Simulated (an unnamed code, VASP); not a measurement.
One calculation of Co, two programs

```
Co
1.0
     2.49304    0.00000    0.00000
    -1.24652    2.15904    0.00000
     0.00000    0.00000   16.00000
Co
1
Direct
  0.00000 0.00000 0.50000
```

Alike in both runs: task single point; functional PBE; k mesh 15 × 15 × 1; occupations fermi-dirac, width 0.1 eV; collinear spin.

```csv
,VASP,unnamed code
version,VASP 6.6.1,unnamed code
potentials or method,"VASP PAW PBE potentials, release 64 (Co)","PAW with the unnamed code's default frozen-core files, scalar-relativistic"
plane-wave cutoff (eV),520,420
valence electrons in the cell,9,17
```

|  | VASP | unnamed code | unnamed code less VASP |
| --- | --- | --- | --- |
| net moment per atom (μB) | 1.83 | 1.85 | +0.012 |
| size of the moment on the site where the two differ most (μB) | 1.89 | 1.93 | +0.044 |

Site moments also hang on the region over which each program counts them. The functional is the same, so the differences come from potentials, cutoffs and numerics. VASP's potentials hold 9 valence electrons a cell and the unnamed code's 17, so a difference there can come from the potentials and not from the codes.

Time and hardware:

- unnamed code: 9.8 s of wall time on 2 threads of an AMD EPYC 7R43 (Zen 3), started by `dft run input.yaml --threads 2 --pin off --max-ram 6144MiB --backend cpu --events-out ev --progress --plain --runs-dir out`.

Each time is that of a single run on a shared host, so it is rough. A time includes anything else that the run computed. The unnamed code was a development build. These times show the scale of the cost.
